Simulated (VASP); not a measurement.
# Si16Ni16F (a cell with a defect) in VASP: single point with PBE

Aim: the single point of Si16Ni16F (a cell with a defect) with PBE.

All numbers are computed with VASP 6.6.1; they aren't measurements. Logs are shortened: lines on timing, memory, paths and dates and some standing lists are left out, and cuts for length are marked.

### Step 1. The cell of the first run

The cell holds a defect, 33 atoms: a = 8.324 Å, b = 8.324 Å, c = 8.324 Å, α = 103.76°, β = 131.83°, γ = 95.47°.

### Step 2. Single point, PBE

Input file INCAR:

```
PREC     = Accurate       # precision mode
ENCUT    = 520            # plane-wave cutoff, eV
EDIFF    = 1E-6           # SCF threshold, eV
ISMEAR   = 1              # smearing method
SIGMA    = 0.1            # smearing width, eV
LREAL    = Auto         
LASPH    = T              # aspherical terms in the spheres
NELM     = 120            # most SCF steps
ALGO     = Normal         # electronic algorithm
ISIF     = 2              # what is computed and relaxed
LWAVE    = F              # write WAVECAR
LCHARG   = F              # write CHGCAR
GGA      = PE             # functional
NBANDS   = 138            # bands
GGA_COMPAT= F
```

Input file KPOINTS:

```
Automatic mesh
0
Gamma
  3 2 3
```

Input file POSCAR:

```
Si16Ni16F
1.0
   -5.1384090200      3.3970617200      5.5985037800
    5.1384090200     -3.3970617200      5.5985037800
    5.1384090200      3.3970617200     -5.5985037800
Si Ni F
16 16 1
Direct
    0.1708858629      0.2034102771      0.7887529469
    0.1725550190      0.7048975561      0.2854656567
    0.6665599541      0.2156536032      0.2870466822
    0.6899976285      0.7091963517      0.7994998241
    0.3391944939      0.2982533576      0.2171398384
    0.3382767431      0.7990548378      0.7191920043
    0.8514149543      0.2996048842      0.7222492073
    0.8505566105      0.8060550405      0.2214485582
    0.4070363441      0.1240343025      0.5815253771
    0.3419935803      0.6223071736      0.0425593025
    0.8257454005      0.1039334127      0.0290551469
    0.8389724896      0.6194139068      0.5417752443
    0.2201342784      0.4552964541      0.5009271440
    0.1704641491      0.8820118420      0.9632578679
    0.6754039633      0.3836396504      0.9698247760
    0.6806652514      0.8848649586      0.4653789477
    0.4738119720      0.0990072933      0.8847461781
    0.4754348213      0.5991389135      0.3831500702
    0.9125850085      0.0842168808      0.3688476826
    0.9861185932      0.6013006645      0.8876449691
    0.0353753717      0.4023217221      0.1240402546
    0.0402639614      0.9016781294      0.6270027661
    0.5740137303      0.4157953988      0.6432145609
    0.5208049248      0.8994134524      0.1139100692
    0.0424651506      0.4187106588      0.6367032429
    0.0460129529      0.9110090036      0.1342365872
    0.5337456862      0.4166311931      0.1306369666
    0.5416058970      0.9005186890      0.6278525628
    0.4825676067      0.0921297646      0.3719365901
    0.4938266852      0.5981785055      0.8922695035
    0.9763099317      0.0919741335      0.8785871316
    0.9633478705      0.5931109375      0.3644830119
    0.1916729649      0.2221021785      0.4602409510
```

Potentials or basis: VASP PAW PBE potentials, release 64 (Si, Ni, F).

Command:

```console
$ cat potpaw_PBE.64/Si/POTCAR potpaw_PBE.64/Ni/POTCAR potpaw_PBE.64/F/POTCAR > POTCAR
$ mpirun -np 1 vasp_std > vasp.out
```

OUTCAR:

```text
PREC = Accurate
   ENCUT = 520
   EDIFF = 1E-6
   ISMEAR = 1
   LREAL = Auto
   LASPH = T
   NELM = 120
   ISIF = 2
   GGA = PE

 ion  position               nearest neighbor table
   1  0.171  0.203  0.789-  22 2.29  27 2.34  25 2.37  31 2.39  19 2.40  17 2.41   7 2.58   5 2.66

   2  0.173  0.705  0.285-  26 2.29  21 2.29  28 2.32  20 2.38  18 2.41  32 2.42   8 2.63   6 2.71
                            13 2.94  10 3.14
   3  0.667  0.216  0.287-  19 2.19  27 2.28  29 2.32  25 2.37  17 2.39  24 2.39   5 2.58   7 2.67
                            12 3.08
   4  0.690  0.709  0.799-  23 2.23  26 2.28  28 2.28  20 2.40  30 2.42  18 2.44   8 2.64   6 2.76
                            13 2.98  11 3.02  12 3.11
   5  0.339  0.298  0.217-  18 2.28  31 2.32  29 2.33  27 2.39  21 2.42  23 2.47   3 2.58   1 2.66
[... 40 lines left out ...]
                            32 2.73  30 2.76
  26  0.046  0.911  0.134-  14 2.24   4 2.28   2 2.29   8 2.35  11 2.41   9 2.64  20 2.64  31 2.68
                            29 2.71  19 3.00
  27  0.534  0.417  0.131-   3 2.28  15 2.29   1 2.34  10 2.36   5 2.39  12 2.42  18 2.64  30 2.64
                            32 2.66  17 2.69
  28  0.542  0.901  0.628-   9 2.24   4 2.28  16 2.28   2 2.32  11 2.37   6 2.43  18 2.56  31 2.69
                            29 2.77  17 2.78
  29  0.483  0.092  0.372-   9 2.19   3 2.32   5 2.33   7 2.36  16 2.40  14 2.43  24 2.58  26 2.71
                            23 2.71  28 2.77
  30  0.494  0.598  0.892-  13 2.23   8 2.29  10 2.29   6 2.37  15 2.38   4 2.42  24 2.62  27 2.64
                            23 2.75  25 2.76
  31  0.976  0.092  0.879-  11 2.28   7 2.32   5 2.32   1 2.39  14 2.40  16 2.44  21 2.65  26 2.68
                            28 2.69  22 2.69
  32  0.963  0.593  0.364-  13 2.24  12 2.29   8 2.30  15 2.36   6 2.38   2 2.42  22 2.63  27 2.66
                            21 2.68  25 2.73
  33  0.192  0.222  0.460-   9 1.78  13 1.85  19 2.00  11 2.51

  LATTYP: Found a body centered orthorhombic cell.
 ALAT       =     6.7941234400
 B/A-ratio  =     1.5126039629
 C/A-ratio  =     1.6480429976

  Lattice vectors:

 A1 = (   5.1384090200,   3.3970617200,   5.5985037800)
 A2 = (  -5.1384090200,  -3.3970617200,   5.5985037800)
 A3 = (   5.1384090200,  -3.3970617200,  -5.5985037800)

Analysis of symmetry for initial positions (statically):
=====================================================================
 Subroutine PRICEL returns:
 Original cell was already a primitive cell.

 Routine SETGRP: Setting up the symmetry group for a
 body centered orthorhombic supercell.

 Subroutine GETGRP returns: Found  1 space group operations
 (whereof  1 operations were pure point group operations)
 out of a pool of  8 trial point group operations.

The static configuration has the point symmetry C_1 .

Analysis of symmetry for dynamics (positions and initial velocities):
=====================================================================
 Subroutine PRICEL returns:
 Original cell was already a primitive cell.

 Routine SETGRP: Setting up the symmetry group for a
 body centered orthorhombic supercell.

 Subroutine GETGRP returns: Found  1 space group operations
 (whereof  1 operations were pure point group operations)
 out of a pool of  8 trial point group operations.

The dynamic configuration has the point symmetry C_1 .

 Subroutine INISYM returns: Found  1 space group operations
 (whereof  1 operations are pure point group operations),
 and found     1 'primitive' translations

----------------------------------------------------------------------------------------

                                     Primitive cell

  volume of cell :     390.8986

  direct lattice vectors                    reciprocal lattice vectors
    -5.138409020  3.397061720  5.598503780     0.000000000  0.147186022  0.089309576
     5.138409020 -3.397061720  5.598503780     0.097306384  0.000000000  0.089309576
     5.138409020  3.397061720 -5.598503780     0.097306384  0.147186022  0.000000000

  length of vectors
     8.323852483  8.323852483  8.323852483     0.172162497  0.132078510  0.176443354

  position of ions in fractional coordinates (direct lattice)
     0.170885863  0.203410277  0.788752947
[... 101 lines left out ...]
|                                                                             |
|        The reciprocal lattice is face-centered orthorhombic,                |
|        whereas your k-lattice is triclinic.                                 |
|                                                                             |
|     Results are often still useful ...                                      |
|                                                                             |
 -----------------------------------------------------------------------------

 WARNING: IBZKPT: internal override: KBLOWUP is changed to .FALSE.
      ... skipping the blow-up phase ...

 Subroutine IBZKPT returns following result:
 ===========================================

 Found     10 irreducible k-points:

 Following reciprocal coordinates:
            Coordinates               Weight
  0.000000  0.000000  0.000000      1.000000
  0.333333  0.000000  0.000000      2.000000
  0.000000  0.500000 -0.000000      1.000000
  0.333333  0.500000  0.000000      2.000000
  0.000000 -0.000000  0.333333      2.000000
  0.333333  0.000000  0.333333      2.000000
 -0.333333 -0.000000  0.333333      2.000000
  0.000000  0.500000  0.333333      2.000000
  0.333333  0.500000  0.333333      2.000000
 -0.333333  0.500000  0.333333      2.000000
   k-points           NKPTS =     10   k-points in BZ     NKDIM =     10   number of bands    NBANDS=    138
   number of dos      NEDOS =    301   number of ions     NIONS =     33
   total plane-waves  NPLWV = 262144
   dimension x,y,z NGX =    64 NGY =   64 NGZ =   64
   dimension x,y,z NGXF=   128 NGYF=  128 NGZF=  128
   ions per type =              16  16   1
   NGX,Y,Z   is equivalent  to a cutoff of  12.78, 12.78, 12.78 a.u.
   NGXF,Y,Z  is equivalent  to a cutoff of  25.56, 25.56, 25.56 a.u.
 SYSTEM =  unknown system
   PREC   = accura    normal or accurate (medium, high low for compatibility)
   ISTART =      0    job   : 0-new  1-cont  2-samecut
   ICHARG =      2    charge: 1-file 2-atom 10-const
   ISPIN  =      1    spin polarized calculation?
   LNONCOLLINEAR =      F non collinear calculations
   LSORBIT =      F    spin-orbit coupling
   LASPH  =      T    aspherical Exc in radial PAW
   ENCUT  =  520.0 eV  38.22 Ry    6.18 a.u.  15.48 15.48 15.48*2*pi/ulx,y,z
   NELM   =    120;   NELMIN=  2; NELMDL= -5     # of ELM steps
   EDIFF  = 0.1E-05   stopping-criterion for ELM
   LREAL  =      T    real-space projection
   EDIFFG = 0.1E-04   stopping-criterion for IOM
   NSW    =      0    number of steps for IOM
   IBRION =     -1    ionic relax: 0-MD 1-quasi-New 2-CG
   NFREE  =      0    steps in history (QN), initial steepest desc. (CG)
   ISIF   =      2    stress and relaxation
   ISYM   =      2    0-nonsym 1-usesym 2-fastsym
   POTIM  = 0.5000    time-step for ionic-motion
   TEBEG  =    0.0;   TEEND  =   0.0 temperature during run
   PSTRESS=    0.0 pullay stress
   NELECT =     231.0000    total number of electrons
   NUPDOWN=      -1.0000    fix difference up-down
   EMIN   =  10.00;   EMAX   =-10.00  energy-range for DOS
   EFERMI =   0.00;   METHOD = LEGACY
   ISMEAR =     1;   SIGMA  =   0.10  broadening in eV -4-tet -1-fermi 0-gaus
   EFERMI_NEDOS =   21; number of points for ismear=-14 and -15
   IALGO  =     38    algorithm
   IMIX   =      4    mixing-type and parameters
     AMIX     =   0.40;   BMIX     =  1.00
     AMIX_MAG =   1.60;   BMIX_MAG =  1.00
  volume/ion in A,a.u.               =      11.85        79.94
  Fermi-wavevector in a.u.,A,eV,Ry     =   1.373802  2.596109 25.678708  1.887332
  Thomas-Fermi vector in A             =   2.499286
   LORBIT       =      0    0 simple, 1 ext, 2 COOP (PROOUT), +10 PAW based schemes
   GGA     = PE    functional components
   LHFCALC =     F    Hartree Fock is set to
   AEXX    =    0.0000 exact exchange contribution
   IVDW    =     0    specifies the selected vdW correction
   LEPSILON=     F    determine dielectric tensor
   LRPA    =     F    only Hartree local field effects (RPA)
 non-spin polarized calculation
 Methfessel and Paxton  Order N= 1 SIGMA  =   0.10
  energy-cutoff  :      520.00
  volume of cell :      390.90
 maximum number of plane-waves:     10544
 NGX is ok and might be reduce to    64
   NGX = 31   NGY = 31   NGZ = 31

 number of electron     231.0000010 magnetization

 Free energy of the ion-electron system (eV)
  ---------------------------------------------------
  ext. energy  EPLUGINS =         0.00000000
  ---------------------------------------------------
  free energy    TOTEN  =      -190.94847648 eV

  energy without entropy =     -190.94467498  energy(sigma->0) =     -190.94720932

 E-fermi :  10.5241     XC(G=0): -12.2471

 val. band max:       10.5117718780   @ k =   0.3333   0.0000   0.0000
 cond. band min:      10.5430507841   @ k =   0.3333   0.5000   0.0000
 fundamental gap:      0.0312789061
 Fermi energy:        10.5240696386

 k-point     1 :       0.0000    0.0000    0.0000
  band No.  band energies     occupation
      1     -17.2116      2.00000
      2      -2.4636      2.00000
      3      -1.5128      2.00000
      4      -0.7877      2.00000
      5      -0.4778      2.00000
      6      -0.0330      2.00000
[... 1289 lines left out ...]
    126      12.6045      0.00000
    127      12.8030      0.00000
 [bands above 127 left out]

------------------------ aborting loop because EDIFF is reached ----------------------------------------

  FORCE on cell =-STRESS in cart. coord.  units (eV):
  Direction    XX          YY          ZZ          XY          YZ          ZX
  --------------------------------------------------------------------------------------
  -------------------------------------------------------------------------------------
  Total       18.3458578     12.7515755     15.4755765     -4.1422186      4.8743771      0.8329430
  in kB       75.1942324     52.2649277     63.4298003    -16.9777258     19.9786269      3.4139865
  external PRESSURE =      63.6296535 kB  Pullay stress =       0.0000000 kB

 VOLUME and BASIS-vectors are now :
 -----------------------------------------------------------------------------
  energy-cutoff  :      520.00
  volume of cell :      390.90
      direct lattice vectors                 reciprocal lattice vectors
    -5.138409020  3.397061720  5.598503780     0.000000000  0.147186022  0.089309576
     5.138409020 -3.397061720  5.598503780     0.097306384  0.000000000  0.089309576
     5.138409020  3.397061720 -5.598503780     0.097306384  0.147186022  0.000000000

 POSITION                                       TOTAL-FORCE (eV/Angst)
 -----------------------------------------------------------------------------------
      4.22006      2.56896     -2.32034         0.000420     -0.007842     -0.008182
      4.20223     -0.83866      3.31424         0.003271     -0.000934      0.006737
     -0.84198      2.50687      3.33204         0.023035     -0.045252      0.002345
      4.20681      2.65073      3.35739         0.004454     -0.002076      0.009378
      0.90538      0.87672      2.35310        -0.006520     -0.007204     -0.004567
      6.06317      0.87785      2.34096        -0.007753     -0.011540      0.000392
[... 25 lines left out ...]
     -0.02957      2.49589      6.67328        -0.002638     -0.027791     -0.003842
      2.52126      1.46010     -0.26014        -0.003067      0.195556     -0.064217
 -----------------------------------------------------------------------------------
    total drift:                                0.003432     -0.000291      0.009274

  FREE ENERGIE OF THE ION-ELECTRON SYSTEM (eV)
  ---------------------------------------------------
  free  energy   TOTEN  =      -190.9484764831 eV

  energy  without entropy=     -190.9446749848  energy(sigma->0) =     -190.94720932
```

It took 67 min on 1 thread of Intel Xeon 8259CL, shared host; peak memory 0.78 GiB.

Results:

```
Free energy            : -190.9485 eV
Pressure               : 6.4 GPa
Largest force          : 0.206 eV/Å
Band gap on the k mesh : zero (an odd number of electrons rules out a gap without spin polarisation)
```

Forces in eV/Å, atoms in the order of the input:
```
Si   0.000 -0.008 -0.008
Si   0.003 -0.001  0.007
Si   0.023 -0.045  0.002
Si   0.004 -0.002  0.009
Si  -0.007 -0.007 -0.005
Si  -0.008 -0.012  0.000
Si  -0.004  0.010  0.004
Si  -0.018 -0.016 -0.006
Si  -0.051  0.110  0.025
Si  -0.008 -0.007  0.001
Si   0.038 -0.018  0.030
Si   0.001 -0.009 -0.010
Si   0.015 -0.009  0.063
Si   0.000 -0.023  0.005
Si   0.001 -0.011 -0.002
Si   0.001 -0.006  0.005
Ni   0.018 -0.021 -0.008
Ni   0.015 -0.004 -0.002
Ni   0.046 -0.056 -0.061
Ni   0.003  0.013 -0.006
Ni  -0.004  0.000 -0.044
Ni  -0.024 -0.017  0.006
Ni  -0.014 -0.005  0.018
Ni  -0.011 -0.010  0.013
Ni   0.001 -0.007  0.008
Ni   0.018 -0.006  0.014
Ni   0.017 -0.025  0.006
Ni  -0.005  0.027 -0.009
Ni  -0.028  0.002  0.016
Ni  -0.013 -0.004  0.004
Ni  -0.004 -0.002 -0.008
Ni  -0.003 -0.028 -0.004
F   -0.003  0.196 -0.064
```

Levels at points of the mesh, in eV from the Fermi level:
```csv
k point,band 111,band 112,band 113,band 114,band 115,band 116,band 117,band 118,band 119,band 120
"(0.00, 0.00, 0.00)",-1.04,-0.89,-0.78,-0.50,0.16,0.30,0.34,0.38,0.54,0.63
"(0.00, 0.50, 0.00)",-0.96,-0.72,-0.46,-0.40,0.06,0.22,0.38,0.43,0.50,0.70
```

Caveat: the k points lie up to 0.41 Å⁻¹ apart, too coarse for converged energies and pressures of a metal; an odd number of electrons without spin polarisation forces a metal; a magnetic or distorted state may lie lower; the run has no spin polarisation. Spin polarisation is off, so any magnetic state and its effect on volume and gap are missing.

The gap in the log of VASP goes by the Fermi energy; the results here count the filled bands.